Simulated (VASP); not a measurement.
# Mg8HO8 (a cell with a defect) in VASP: further runs

The runs below take Mg8HO8 (a cell with a defect) through relaxation of the atoms, with PBE.

All numbers are computed with VASP 6.6.1; they aren't measurements. Logs are shortened: lines on timing, memory, paths and dates and some standing lists are left out, and cuts for length are marked.

## Step 1: The cell of the first run

The cell holds a defect, 17 atoms: a = 5.968 Å, b = 5.968 Å, c = 5.968 Å, α = 60.00°, β = 60.00°, γ = 60.00°.

## Step 2: Relaxation of the atoms, PBE

Input file INCAR:

```
SYSTEM = Mg8HO8
PREC = Accurate ; ENCUT = 520
EDIFF = 1E-6 ; ISMEAR = 0
SIGMA = 0.02 ; LREAL = Auto
LASPH = .TRUE. ; NELM = 60
ALGO = Normal ; ISIF = 2
LWAVE = .FALSE. ; LCHARG = .FALSE.
GGA = PE ; IBRION = 2
NSW = 80 ; EDIFFG = -0.03
NELECT = 64.0
```

Input file KPOINTS:

```
regular mesh
0
G
  3 3 3
  0 0 0
```

Input file POSCAR:

```
Mg8HO8
1.0
    0.0000000000      4.2202000000      4.2202000000
    4.2202000000      0.0000000000      4.2202000000
    4.2202000000      4.2202000000      0.0000000000
Mg O H
8 8 1
Direct
    0.0000000000      0.0000000000      0.0000000000
    0.0000000000      0.0000000000      0.5000000000
    0.0000000000      0.5000000000      0.0000000000
    0.0000000000      0.5000000000      0.5000000000
    0.5000000000      0.0000000000      0.0000000000
    0.5000000000      0.0000000000      0.5000000000
    0.5000000000      0.5000000000      0.0000000000
    0.5000000000      0.5000000000      0.5000000000
    0.2500000000      0.2500000000      0.2500000000
    0.2500000000      0.2500000000      0.7500000000
    0.2500000000      0.7500000000      0.2500000000
    0.2500000000      0.7500000000      0.7500000000
    0.7500000000      0.2500000000      0.2500000000
    0.7500000000      0.2500000000      0.7500000000
    0.7500000000      0.7500000000      0.2500000000
    0.7500000000      0.7500000000      0.7500000000
    0.1371501000      0.1150766000      0.1245903000
```

Potentials or basis: VASP PAW PBE potentials, release 64 (Mg, O, H).

The run is started by

```sh
$ cat potpaw_PBE.64/Mg/POTCAR potpaw_PBE.64/O/POTCAR potpaw_PBE.64/H/POTCAR > POTCAR
$ mpirun -np 1 vasp_std > vasp.out
```

OUTCAR:

```text
SYSTEM = Mg8HO8
   PREC = Accurate
   ENCUT = 520
   EDIFF = 1E-6
   ISMEAR = 0
   LREAL = Auto
   LASPH = .TRUE.
   NELM = 60
   ISIF = 2
   GGA = PE
   IBRION = 2
   NSW = 80
   EDIFFG = -0.03
   NELECT = 64.0

 ion  position               nearest neighbor table
   1  0.000  0.000  0.000-  17 1.84  11 2.11  12 2.11  13 2.11  14 2.11  15 2.11  10 2.11   3 2.98
                             5 2.98   2 2.98   2 2.98   4 2.98   6 2.98   3 2.98   4 2.98   7 2.98
   2  0.000  0.000  0.500-  17 1.83  11 2.11  12 2.11  13 2.11  14 2.11  16 2.11   9 2.11   4 2.98
                             6 2.98   1 2.98   1 2.98   3 2.98   5 2.98   3 2.98   4 2.98   8 2.98
   3  0.000  0.500  0.000-  17 1.88  10 2.11  12 2.11  13 2.11  15 2.11  16 2.11   9 2.11   4 2.98
                             7 2.98   1 2.98   2 2.98   4 2.98   8 2.98   1 2.98   2 2.98   5 2.98
   4  0.000  0.500  0.500-   9 2.11  10 2.11  11 2.11  14 2.11  15 2.11  16 2.11   2 2.98   3 2.98
                             8 2.98   1 2.98   3 2.98   7 2.98   1 2.98   2 2.98   6 2.98   6 2.98
   5  0.500  0.000  0.000-  17 1.77  10 2.11  11 2.11  14 2.11  15 2.11  16 2.11   9 2.11   6 2.98
                             7 2.98   1 2.98   2 2.98   6 2.98   8 2.98   3 2.98   7 2.98   8 2.98
   6  0.500  0.000  0.500-   9 2.11  10 2.11  12 2.11  13 2.11  15 2.11  16 2.11   2 2.98   5 2.98
                             8 2.98   1 2.98   5 2.98   7 2.98   4 2.98   7 2.98   8 2.98   1 2.98
   7  0.500  0.500  0.000-   9 2.11  11 2.11  12 2.11  13 2.11  14 2.11  16 2.11   3 2.98   5 2.98
                             8 2.98   4 2.98   6 2.98   8 2.98   1 2.98   5 2.98   6 2.98   1 2.98
   8  0.500  0.500  0.500-  10 2.11  11 2.11  12 2.11  13 2.11  14 2.11  15 2.11   4 2.98   6 2.98
                             7 2.98   3 2.98   5 2.98   7 2.98   2 2.98   5 2.98   6 2.98   2 2.98
   9  0.250  0.250  0.250-   2 2.11   3 2.11   4 2.11   5 2.11   6 2.11   7 2.11
  10  0.250  0.250  0.750-   1 2.11   3 2.11   4 2.11   5 2.11   6 2.11   8 2.11
  11  0.250  0.750  0.250-   1 2.11   2 2.11   4 2.11   5 2.11   7 2.11   8 2.11
  12  0.250  0.750  0.750-   1 2.11   2 2.11   3 2.11   6 2.11   7 2.11   8 2.11
  13  0.750  0.250  0.250-   1 2.11   2 2.11   3 2.11   6 2.11   7 2.11   8 2.11
  14  0.750  0.250  0.750-   1 2.11   2 2.11   4 2.11   5 2.11   7 2.11   8 2.11
  15  0.750  0.750  0.250-   1 2.11   3 2.11   4 2.11   5 2.11   6 2.11   8 2.11
  16  0.750  0.750  0.750-   2 2.11   3 2.11   4 2.11   5 2.11   6 2.11   7 2.11
  17  0.137  0.115  0.125-   5 1.77   2 1.83   1 1.84   3 1.88

  LATTYP: Found a face centered cubic cell.
 ALAT       =     8.4404000000

  Lattice vectors:

 A1 = (   0.0000000000,   4.2202000000,   4.2202000000)
 A2 = (   4.2202000000,   0.0000000000,   4.2202000000)
 A3 = (   4.2202000000,   4.2202000000,   0.0000000000)

Analysis of symmetry for initial positions (statically):
=====================================================================
 Subroutine PRICEL returns:
 Original cell was already a primitive cell.

 Routine SETGRP: Setting up the symmetry group for a
 face centered cubic supercell.

 Subroutine GETGRP returns: Found  1 space group operations
 (whereof  1 operations were pure point group operations)
 out of a pool of 48 trial point group operations.

The static configuration has the point symmetry C_1 .

Analysis of symmetry for dynamics (positions and initial velocities):
=====================================================================
 Subroutine PRICEL returns:
 Original cell was already a primitive cell.

 Routine SETGRP: Setting up the symmetry group for a
 face centered cubic supercell.

 Subroutine GETGRP returns: Found  1 space group operations
 (whereof  1 operations were pure point group operations)
 out of a pool of 48 trial point group operations.

The dynamic configuration has the point symmetry C_1 .

 Subroutine INISYM returns: Found  1 space group operations
 (whereof  1 operations are pure point group operations),
 and found     1 'primitive' translations

----------------------------------------------------------------------------------------

                                     Primitive cell

  volume of cell :     150.3243

  direct lattice vectors                    reciprocal lattice vectors
     0.000000000  4.220200000  4.220200000    -0.118477797  0.118477797  0.118477797
     4.220200000  0.000000000  4.220200000     0.118477797 -0.118477797  0.118477797
     4.220200000  4.220200000  0.000000000     0.118477797  0.118477797 -0.118477797

  length of vectors
     5.968264076  5.968264076  5.968264076     0.205209564  0.205209564  0.205209564

  position of ions in fractional coordinates (direct lattice)
     0.000000000  0.000000000  0.000000000
     0.000000000  0.000000000  0.500000000
     0.000000000  0.500000000  0.000000000
     0.000000000  0.500000000  0.500000000
     0.500000000  0.000000000  0.000000000
[... 49 lines left out ...]
     0.068403188  0.068403188  0.068403188

  Shift w.r.t. Gamma in fractional coordinates (k-lattice)
     0.000000000  0.000000000  0.000000000

 Subroutine IBZKPT returns following result:
 ===========================================

 Found     14 irreducible k-points:

 Following reciprocal coordinates:
            Coordinates               Weight
  0.000000  0.000000  0.000000      1.000000
  0.333333  0.000000  0.000000      2.000000
  0.000000  0.333333  0.000000      2.000000
  0.000000  0.000000  0.333333      2.000000
  0.333333  0.333333  0.333333      2.000000
  0.333333  0.333333  0.000000      2.000000
  0.000000  0.333333  0.333333      2.000000
  0.333333  0.000000  0.333333      2.000000
 -0.333333  0.333333  0.000000      2.000000
  0.000000 -0.333333  0.333333      2.000000
  0.333333  0.000000 -0.333333      2.000000
  0.333333  0.333333 -0.333333      2.000000
 -0.333333  0.333333 -0.333333      2.000000
  0.333333 -0.333333 -0.333333      2.000000
   k-points           NKPTS =     14   k-points in BZ     NKDIM =     14   number of bands    NBANDS=     41
   number of dos      NEDOS =    301   number of ions     NIONS =     17
   total plane-waves  NPLWV = 110592
   dimension x,y,z NGX =    48 NGY =   48 NGZ =   48
   dimension x,y,z NGXF=    96 NGYF=   96 NGZF=   96
   ions per type =               8   8   1
   NGX,Y,Z   is equivalent  to a cutoff of  13.37, 13.37, 13.37 a.u.
   NGXF,Y,Z  is equivalent  to a cutoff of  26.74, 26.74, 26.74 a.u.
 SYSTEM =  Mg8HO8
   PREC   = accura    normal or accurate (medium, high low for compatibility)
   ISTART =      0    job   : 0-new  1-cont  2-samecut
   ICHARG =      2    charge: 1-file 2-atom 10-const
   ISPIN  =      1    spin polarized calculation?
   LNONCOLLINEAR =      F non collinear calculations
   LSORBIT =      F    spin-orbit coupling
   LASPH  =      T    aspherical Exc in radial PAW
   ENCUT  =  520.0 eV  38.22 Ry    6.18 a.u.  11.10 11.10 11.10*2*pi/ulx,y,z
   NELM   =     60;   NELMIN=  2; NELMDL= -5     # of ELM steps
   EDIFF  = 0.1E-05   stopping-criterion for ELM
   LREAL  =      T    real-space projection
   EDIFFG = -.3E-01   stopping-criterion for IOM
   NSW    =     80    number of steps for IOM
   IBRION =      2    ionic relax: 0-MD 1-quasi-New 2-CG
   NFREE  =      1    steps in history (QN), initial steepest desc. (CG)
   ISIF   =      2    stress and relaxation
   ISYM   =      2    0-nonsym 1-usesym 2-fastsym
   POTIM  = 0.5000    time-step for ionic-motion
   TEBEG  =    0.0;   TEEND  =   0.0 temperature during run
   PSTRESS=    0.0 pullay stress
   NELECT =      64.0000    total number of electrons
   NUPDOWN=      -1.0000    fix difference up-down
   EMIN   =  10.00;   EMAX   =-10.00  energy-range for DOS
   EFERMI =   0.00;   METHOD = LEGACY
   ISMEAR =     0;   SIGMA  =   0.02  broadening in eV -4-tet -1-fermi 0-gaus
   EFERMI_NEDOS =   21; number of points for ismear=-14 and -15
   IALGO  =     38    algorithm
   IMIX   =      4    mixing-type and parameters
     AMIX     =   0.40;   BMIX     =  1.00
     AMIX_MAG =   1.60;   BMIX_MAG =  1.00
  volume/ion in A,a.u.               =       8.84        59.67
  Fermi-wavevector in a.u.,A,eV,Ry     =   1.231568  2.327326 20.636775  1.516760
  Thomas-Fermi vector in A             =   2.366373
   LORBIT       =      0    0 simple, 1 ext, 2 COOP (PROOUT), +10 PAW based schemes
   GGA     = PE    functional components
   LHFCALC =     F    Hartree Fock is set to
   AEXX    =    0.0000 exact exchange contribution
   IVDW    =     0    specifies the selected vdW correction
   LEPSILON=     F    determine dielectric tensor
   LRPA    =     F    only Hartree local field effects (RPA)
 conjugate gradient relaxation of ions
 non-spin polarized calculation
 Gauss-broadening in eV      SIGMA  =   0.02
  energy-cutoff  :      520.00
  volume of cell :      150.32
 maximum number of plane-waves:      4056
 NGX is ok and might be reduce to    48

--------------------------------------- Ionic step        1  -------------------------------------------

 number of electron      64.0000039 magnetization

 Free energy of the ion-electron system (eV)
  ---------------------------------------------------
  ext. energy  EPLUGINS =         0.00000000
  ---------------------------------------------------
  free energy    TOTEN  =      -100.24022560 eV

  energy without entropy =     -100.24022560  energy(sigma->0) =     -100.24022560

------------------------ aborting loop because EDIFF is reached ----------------------------------------

  FORCE on cell =-STRESS in cart. coord.  units (eV):
  Direction    XX          YY          ZZ          XY          YZ          ZX
  --------------------------------------------------------------------------------------
  -------------------------------------------------------------------------------------
  Total       -2.6187116     -2.6218867     -2.6081426     -0.1558222      0.6445021     -0.7312559
  in kB      -27.9105989    -27.9444400    -27.7979529     -1.6607750      6.8691942     -7.7938291
  external PRESSURE =     -27.8843306 kB  Pullay stress =       0.0000000 kB
[... 134 lines left out ...]
  FREE ENERGIE OF THE ION-ELECTRON SYSTEM (eV)
  ---------------------------------------------------
  free  energy   TOTEN  =      -100.8866561585 eV

  energy  without entropy=     -100.8866561585  energy(sigma->0) =     -100.88665616

[... ionic steps 4 to 41 ...]

--------------------------------------- Ionic step       42  -------------------------------------------

 number of electron      64.0000000 magnetization

------------------------ aborting loop because EDIFF is reached ----------------------------------------
[... 97 lines left out ...]
--------------------------------------- Ionic step       44  -------------------------------------------

 number of electron      63.9999999 magnetization

 Free energy of the ion-electron system (eV)
  ---------------------------------------------------
  ext. energy  EPLUGINS =         0.00000000
  ---------------------------------------------------
  free energy    TOTEN  =      -102.23666559 eV

  energy without entropy =     -102.23666559  energy(sigma->0) =     -102.23666559

 E-fermi :   3.4059     XC(G=0): -11.0275

 val. band max:        3.2646338514   @ k =   0.0000   0.0000   0.0000
 cond. band min:       7.4439527701   @ k =   0.0000   0.0000   0.0000
 fundamental gap:      4.1793189187
 Fermi energy:         3.4059183509

 k-point     1 :       0.0000    0.0000    0.0000
  band No.  band energies     occupation
      1     -16.5923      2.00000
      2     -13.7660      2.00000
      3     -12.8741      2.00000
      4     -12.5094      2.00000
      5     -12.5016      2.00000
      6     -12.4982      2.00000
[... 649 lines left out ...]
  FREE ENERGIE OF THE ION-ELECTRON SYSTEM (eV)
  ---------------------------------------------------
  free  energy   TOTEN  =      -102.2366655917 eV

  energy  without entropy=     -102.2366655917  energy(sigma->0) =     -102.23666559

 reached required accuracy - stopping structural energy minimisation
```

Run time: 51 min. Hardware: 1 thread of Intel Xeon 6975P-C (Granite Rapids), shared host; peak memory 0.36 GiB.

Results:

```yaml
Free_energy: -102.2367 eV
Energy_gained_by_relaxing: 117.4 meV/atom
Ionic_steps: 44
Largest_force_after_relaxing: 0.026 eV/Å
```

Forces in eV/Å, atoms in the order of the input:
```
Mg   0.004  0.006 -0.002
Mg  -0.016 -0.007  0.005
Mg   0.005 -0.003  0.004
Mg   0.003 -0.001  0.006
Mg   0.004  0.000 -0.012
Mg   0.011 -0.004  0.018
Mg   0.013  0.004 -0.001
Mg  -0.002 -0.013 -0.002
O    0.004  0.007  0.000
O   -0.001  0.001 -0.006
O   -0.016  0.020 -0.004
O    0.004 -0.001 -0.004
O   -0.004  0.005  0.008
O    0.004 -0.006 -0.002
O    0.009  0.002  0.001
O    0.000 -0.007  0.000
H   -0.020 -0.004 -0.007
```

Step by step:
```
step  energy change (eV)  largest force (eV/Å)  pressure (GPa)
   1              0.0000                2.8738           -2.79
   3             -0.6464                0.6941           -3.01
   5             -0.7023                0.2530           -3.04
   7             -0.7460                0.7098           -2.87
   9             -1.0670                2.1027            0.14
  11             -1.0687                2.0709            0.20
  13             -1.0716                1.8877            0.53
  15             -1.0821                1.8761            0.52
  17             -1.1280                1.8190            0.47
  19             -1.2897                1.4923            0.36
  21             -1.4706                4.1276            1.37
  23             -1.5906                1.5896            0.27
  25             -1.7151                1.3800           -0.73
  27             -1.8411                0.5628           -0.67
  29             -1.9217                0.7726           -0.58
  31             -1.9513                0.5534           -0.94
  33             -1.9747                0.4149           -1.04
  35             -1.9830                0.5398           -0.79
  37             -1.9925                0.1327           -0.85
  39             -1.9951                0.1505           -0.92
  41             -1.9957                0.0836           -0.86
  43             -1.9963                0.0368           -0.85
  44             -1.9964                0.0260           -0.84
```

Final structure:
```
CELL_PARAMETERS angstrom
0.00000 4.22020 4.22020
4.22020 0.00000 4.22020
4.22020 4.22020 0.00000
ATOMIC_POSITIONS crystal
Mg 0.98149 0.01649 0.98047
Mg 0.98056 0.01658 0.52286
Mg 0.99947 0.50298 0.99864
Mg 0.99029 0.50887 0.50034
Mg 0.52301 0.01668 0.97993
Mg 0.49765 0.00816 0.49682
Mg 0.50134 0.50885 0.98924
Mg 0.50131 0.50888 0.50036
O 0.24792 0.25327 0.24707
O 0.24823 0.25380 0.75063
O 0.24716 0.75912 0.24669
O 0.24522 0.75936 0.74765
O 0.75156 0.25355 0.24745
O 0.74463 0.26819 0.74378
O 0.74869 0.75930 0.24399
O 0.74861 0.75932 0.74782
H 0.18002 0.96166 0.18085
```

Levels at points of the mesh, in eV from the Fermi level:
```csv
k point,band 30,band 31,band 32,band 33,band 34,band 35
"(0.00, 0.00, 0.00)",-0.19,-0.14,-0.14,4.04,6.29,7.66
```

Caveat: the k points lie up to 0.43 Å⁻¹ apart; the cell carries a net charge on a neutralising background, which shifts energy and pressure; the cell is charged against a uniform background, so pressure and absolute levels hang on convention.

(Continued in part 2 of 2.)
